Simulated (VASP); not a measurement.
# ZrCu (Pm-3m) in VASP: relaxation of cell and atoms with LDA

Aim: the relaxation of cell and atoms of ZrCu with LDA.

Everything below comes from runs of VASP 6.6.1. Logs are shortened: lines on timing, memory, paths and dates and some standing lists are left out, and cuts for length are marked.

## 1. The cell of the first run

The structure is cubic, space group Pm-3m (No. 221). The conventional cell has a = 3.253 Å, b = 3.253 Å, c = 3.253 Å, α = 90.00°, β = 90.00°, γ = 90.00°. Zr (site symmetry m-3m) has 8 Cu at 2.82 Å and 6 Zr at 3.25 Å within 3.7 Å. Within 3.7 Å of Cu (site symmetry m-3m) lie 8 Zr at 2.82 Å and 6 Cu at 3.25 Å.

## 2. Relaxation of cell and atoms, LDA

The input, INCAR:

```
PREC = Accurate ; ENCUT = 600
EDIFF = 1E-7 ; ISMEAR = -1
SIGMA = 0.1 ; LREAL = False
LASPH = True ; NELM = 120
ALGO = Normal ; ISIF = 3
LWAVE = False ; LCHARG = False
GGA = CA ; IBRION = 2
NSW = 80 ; EDIFFG = -0.03
GGA_COMPAT = False ; NELMIN = 4
```

The input, KPOINTS:

```
Automatic mesh
0
Gamma
  6 6 6
```

The input, POSCAR:

```
ZrCu
1.0
    3.2526640000      0.0000000000      0.0000000000
    0.0000000000      3.2526640000      0.0000000000
    0.0000000000      0.0000000000      3.2526640000
Zr Cu
1 1
Direct
    0.5000000000      0.5000000000      0.5000000000
    0.0000000000      0.0000000000      0.0000000000
```

Potentials or basis: VASP PAW LDA potentials, release 64 (Zr_sv, Cu).

Launch:

```
$ cat potpaw_LDA.64/Zr_sv/POTCAR potpaw_LDA.64/Cu/POTCAR > POTCAR
$ mpirun -np 1 vasp_std > vasp.out
```

OUTCAR:

```text
PREC = Accurate
   ENCUT = 600
   EDIFF = 1E-7
   ISMEAR = -1
   LREAL = False
   LASPH = True
   NELM = 120
   ISIF = 3
   GGA = CA
   IBRION = 2
   NSW = 80
   EDIFFG = -0.03
   NELMIN = 4

 ion  position               nearest neighbor table
   1  0.500  0.500  0.500-   2 2.82   2 2.82   2 2.82   2 2.82   2 2.82   2 2.82   2 2.82   2 2.82

   2  0.000  0.000  0.000-   1 2.82   1 2.82   1 2.82   1 2.82   1 2.82   1 2.82   1 2.82   1 2.82

  LATTYP: Found a simple cubic cell.
 ALAT       =     3.2526640000

  Lattice vectors:

 A1 = (   3.2526640000,   0.0000000000,   0.0000000000)
 A2 = (   0.0000000000,   3.2526640000,   0.0000000000)
 A3 = (   0.0000000000,   0.0000000000,   3.2526640000)

Analysis of symmetry for initial positions (statically):
=====================================================================
 Subroutine PRICEL returns:
 Original cell was already a primitive cell.

 Routine SETGRP: Setting up the symmetry group for a
 simple cubic supercell.

 Subroutine GETGRP returns: Found 48 space group operations
 (whereof 48 operations were pure point group operations)
 out of a pool of 48 trial point group operations.

The static configuration has the point symmetry O_h .

Analysis of symmetry for dynamics (positions and initial velocities):
=====================================================================
 Subroutine PRICEL returns:
 Original cell was already a primitive cell.

 Routine SETGRP: Setting up the symmetry group for a
 simple cubic supercell.

 Subroutine GETGRP returns: Found 48 space group operations
 (whereof 48 operations were pure point group operations)
 out of a pool of 48 trial point group operations.

The dynamic configuration has the point symmetry O_h .

 Subroutine INISYM returns: Found 48 space group operations
 (whereof 48 operations are pure point group operations),
 and found     1 'primitive' translations

----------------------------------------------------------------------------------------

                                     Primitive cell

  volume of cell :      34.4126

  direct lattice vectors                    reciprocal lattice vectors
     3.252664000  0.000000000  0.000000000     0.307440301  0.000000000  0.000000000
     0.000000000  3.252664000  0.000000000     0.000000000  0.307440301  0.000000000
     0.000000000  0.000000000  3.252664000     0.000000000  0.000000000  0.307440301

  length of vectors
     3.252664000  3.252664000  3.252664000     0.307440301  0.307440301  0.307440301

  position of ions in fractional coordinates (direct lattice)
     0.500000000  0.500000000  0.500000000
     0.000000000  0.000000000  0.000000000

  ion indices of the primitive-cell ions
   primitive index   ion index
                 1           1
                 2           2

----------------------------------------------------------------------------------------

 KPOINTS: Automatic mesh

Automatic generation of k-mesh.
 Grid dimensions read from file:
 generate k-points for:    6    6    6

 Generating k-lattice:

  Cartesian coordinates                     Fractional coordinates (reciprocal lattice)
     0.051240050  0.000000000  0.000000000     0.166666667  0.000000000  0.000000000
     0.000000000  0.051240050  0.000000000     0.000000000  0.166666667  0.000000000
     0.000000000  0.000000000  0.051240050     0.000000000  0.000000000  0.166666667

  Length of vectors
     0.051240050  0.051240050  0.051240050

  Shift w.r.t. Gamma in fractional coordinates (k-lattice)
     0.000000000  0.000000000  0.000000000

 Subroutine IBZKPT returns following result:
 ===========================================

 Found     20 irreducible k-points:

 Following reciprocal coordinates:
            Coordinates               Weight
  0.000000  0.000000  0.000000      1.000000
  0.166667  0.000000  0.000000      6.000000
  0.333333  0.000000  0.000000      6.000000
  0.500000  0.000000  0.000000      3.000000
  0.166667  0.166667  0.000000     12.000000
  0.333333  0.166667  0.000000     24.000000
[... 12 lines left out ...]
  0.500000  0.500000  0.333333      6.000000
  0.500000  0.500000  0.500000      1.000000
   k-points           NKPTS =     20   k-points in BZ     NKDIM =     20   number of bands    NBANDS=     15
   number of dos      NEDOS =    301   number of ions     NIONS =      2
   total plane-waves  NPLWV =  21952
   dimension x,y,z NGX =    28 NGY =   28 NGZ =   28
   dimension x,y,z NGXF=    56 NGYF=   56 NGZF=   56
   ions per type =               1   1
   NGX,Y,Z   is equivalent  to a cutoff of  14.31, 14.31, 14.31 a.u.
   NGXF,Y,Z  is equivalent  to a cutoff of  28.62, 28.62, 28.62 a.u.
 SYSTEM =  unknown system
   PREC   = accura    normal or accurate (medium, high low for compatibility)
   ISTART =      0    job   : 0-new  1-cont  2-samecut
   ICHARG =      2    charge: 1-file 2-atom 10-const
   ISPIN  =      1    spin polarized calculation?
   LNONCOLLINEAR =      F non collinear calculations
   LSORBIT =      F    spin-orbit coupling
   LASPH  =      T    aspherical Exc in radial PAW
   ENCUT  =  600.0 eV  44.10 Ry    6.64 a.u.   6.50  6.50  6.50*2*pi/ulx,y,z
   NELM   =    120;   NELMIN=  4; NELMDL= -5     # of ELM steps
   EDIFF  = 0.1E-06   stopping-criterion for ELM
   LREAL  =      F    real-space projection
   EDIFFG = -.3E-01   stopping-criterion for IOM
   NSW    =     80    number of steps for IOM
   IBRION =      2    ionic relax: 0-MD 1-quasi-New 2-CG
   NFREE  =      1    steps in history (QN), initial steepest desc. (CG)
   ISIF   =      3    stress and relaxation
   ISYM   =      2    0-nonsym 1-usesym 2-fastsym
   POTIM  = 0.5000    time-step for ionic-motion
   TEBEG  =    0.0;   TEEND  =   0.0 temperature during run
   PSTRESS=    0.0 pullay stress
   NELECT =      23.0000    total number of electrons
   NUPDOWN=      -1.0000    fix difference up-down
   EMIN   =  10.00;   EMAX   =-10.00  energy-range for DOS
   EFERMI =   0.00;   METHOD = LEGACY
   ISMEAR =    -1;   SIGMA  =   0.10  broadening in eV -4-tet -1-fermi 0-gaus
   EFERMI_NEDOS =   21; number of points for ismear=-14 and -15
   IALGO  =     38    algorithm
   IMIX   =      4    mixing-type and parameters
     AMIX     =   0.40;   BMIX     =  1.00
     AMIX_MAG =   1.60;   BMIX_MAG =  1.00
  volume/ion in A,a.u.               =      17.21       116.11
  Fermi-wavevector in a.u.,A,eV,Ry     =   1.431347  2.704853 27.874990  2.048754
  Thomas-Fermi vector in A             =   2.551093
   LORBIT       =      0    0 simple, 1 ext, 2 COOP (PROOUT), +10 PAW based schemes
   GGA     = CA    functional components
   LHFCALC =     F    Hartree Fock is set to
   AEXX    =    0.0000 exact exchange contribution
   IVDW    =     0    specifies the selected vdW correction
   LEPSILON=     F    determine dielectric tensor
   LRPA    =     F    only Hartree local field effects (RPA)
 conjugate gradient relaxation of ions
 non-spin polarized calculation
  energy-cutoff  :      600.00
  volume of cell :       34.41
 maximum number of plane-waves:      1189
 NGX is ok and might be reduce to    28

--------------------------------------- Ionic step        1  -------------------------------------------

 number of electron      23.0000015 magnetization

 Free energy of the ion-electron system (eV)
  ---------------------------------------------------
  ext. energy  EPLUGINS =         0.00000000
  ---------------------------------------------------
  free energy    TOTEN  =       -14.22610865 eV

  energy without entropy =      -14.13704575  energy(sigma->0) =      -14.18157720

------------------------ aborting loop because EDIFF is reached ----------------------------------------

  FORCE on cell =-STRESS in cart. coord.  units (eV):
  Direction    XX          YY          ZZ          XY          YZ          ZX
  --------------------------------------------------------------------------------------
  -------------------------------------------------------------------------------------
  Total       -1.3591283     -1.3591283     -1.3591283     -0.0000000     -0.0000000     -0.0000000
  in kB      -63.2781013    -63.2781013    -63.2781013     -0.0000000     -0.0000000     -0.0000000
  external PRESSURE =     -63.2781013 kB  Pullay stress =       0.0000000 kB

 VOLUME and BASIS-vectors are now :
 -----------------------------------------------------------------------------
  energy-cutoff  :      600.00
  volume of cell :       34.41
      direct lattice vectors                 reciprocal lattice vectors
     3.252664000  0.000000000  0.000000000     0.307440301  0.000000000  0.000000000
     0.000000000  3.252664000  0.000000000     0.000000000  0.307440301  0.000000000
     0.000000000  0.000000000  3.252664000     0.000000000  0.000000000  0.307440301
[... 37 lines left out ...]
 POSITION                                       TOTAL-FORCE (eV/Angst)
 -----------------------------------------------------------------------------------
      1.57301      1.57301      1.57301        -0.000000     -0.000000      0.000000
      0.00000      0.00000      0.00000         0.000000      0.000000      0.000000
 -----------------------------------------------------------------------------------
    total drift:                               -0.000000      0.000000      0.000000

  FREE ENERGIE OF THE ION-ELECTRON SYSTEM (eV)
  ---------------------------------------------------
  free  energy   TOTEN  =       -14.2242428574 eV

  energy  without entropy=      -14.1422945264  energy(sigma->0) =      -14.18326869

--------------------------------------- Ionic step        3  -------------------------------------------

 number of electron      23.0000002 magnetization

 Free energy of the ion-electron system (eV)
  ---------------------------------------------------
  ext. energy  EPLUGINS =         0.00000000
  ---------------------------------------------------
  free energy    TOTEN  =       -14.26081543 eV

  energy without entropy =      -14.17513611  energy(sigma->0) =      -14.21797577

 E-fermi :   9.0969     XC(G=0): -12.2797

 val. band max:        9.0953897723   @ k =   0.3333   0.3333   0.1667
 cond. band min:       9.1819177405   @ k =   0.1667   0.1667   0.0000
 fundamental gap:      0.0865279682
 Fermi energy:         9.0969214492

 k-point     1 :       0.0000    0.0000    0.0000
  band No.  band energies     occupation
      1     -39.3109      2.00000
      2     -17.2483      2.00000
      3     -17.2483      2.00000
      4     -17.2483      2.00000
      5       1.7416      2.00000
      6       4.7120      2.00000
      7       4.7120      2.00000
      8       5.8704      2.00000
      9       5.8704      2.00000
     10       5.8704      2.00000
     11       8.9959      1.46630
     12       8.9959      1.46630
     13      13.3265      0.00000
     14      13.3265      0.00000
     15      13.3265      0.00000
[... 362 lines left out ...]
 POSITION                                       TOTAL-FORCE (eV/Angst)
 -----------------------------------------------------------------------------------
      1.59956      1.59956      1.59956        -0.000000     -0.000000      0.000000
      0.00000      0.00000      0.00000         0.000000      0.000000      0.000000
 -----------------------------------------------------------------------------------
    total drift:                               -0.000000      0.000000      0.000000

  FREE ENERGIE OF THE ION-ELECTRON SYSTEM (eV)
  ---------------------------------------------------
  free  energy   TOTEN  =       -14.2608154298 eV

  energy  without entropy=      -14.1751361067  energy(sigma->0) =      -14.21797577

 reached required accuracy - stopping structural energy minimisation
```

Run time: 44 s. Hardware: 1 thread of Intel Xeon 8481C, shared host; peak memory 0.16 GiB.

What came out:

```yaml
Free_energy: -14.2608 eV
Relaxed_volume: 16.37 Å³/atom
Relaxed_cell: a = 3.199 Å, b = 3.199 Å, c = 3.199 Å, α = 90.00°, β = 90.00°, γ = 90.00°
Space_group_after_relaxing_to_0.1_Å: Pm-3m (No. 221)
Energy_gained_by_relaxing: 17.4 meV/atom
Ionic_steps: 3
Pressure_after_relaxing: -0.1 GPa
Band_gap_on_the_k_mesh: zero (an odd number of electrons rules out a gap without spin polarisation)
```

The path:
| step | energy change (eV) | largest force (eV/Å) | pressure (GPa) | volume (Å³) |
| --- | --- | --- | --- | --- |
| 1 | 0.0000 | 0.0000 | -6.33 | 34.41 |
| 2 | 0.0019 | 0.0000 | 7.71 | 31.14 |
| 3 | -0.0347 | 0.0000 | -0.06 | 32.74 |

Final structure:
```cif
data_structure
_symmetry_space_group_name_H-M 'P 1'
_symmetry_Int_Tables_number 1
_cell_length_a 3.1991
_cell_length_b 3.1991
_cell_length_c 3.1991
_cell_angle_alpha 90.000
_cell_angle_beta 90.000
_cell_angle_gamma 90.000
_cell_volume 32.74
loop_
_atom_site_label
_atom_site_type_symbol
_atom_site_fract_x
_atom_site_fract_y
_atom_site_fract_z
_atom_site_occupancy
Zr1 Zr 0.50000 0.50000 0.50000 1
Cu1 Cu 0.00000 0.00000 0.00000 1
```

Levels at points of the mesh, in eV from the Fermi level:
```csv
k point,band 8,band 9,band 10,band 11,band 12,band 13,band 14,band 15
"(0.00, 0.00, 0.00)",-3.23,-3.23,-3.23,-0.10,-0.10,4.23,4.23,4.23
"(0.50, 0.00, 0.00)",-3.27,-3.27,-3.08,-1.97,-0.69,1.08,1.08,4.08
"(0.50, 0.50, 0.00)",-3.68,-2.76,-2.19,0.53,0.81,0.81,2.96,2.96
"(0.50, 0.50, 0.50)",-2.74,-2.74,-2.55,-2.55,-2.55,2.75,5.72,5.72
```

The gap in the log of VASP goes by the Fermi energy; the results here count the filled bands.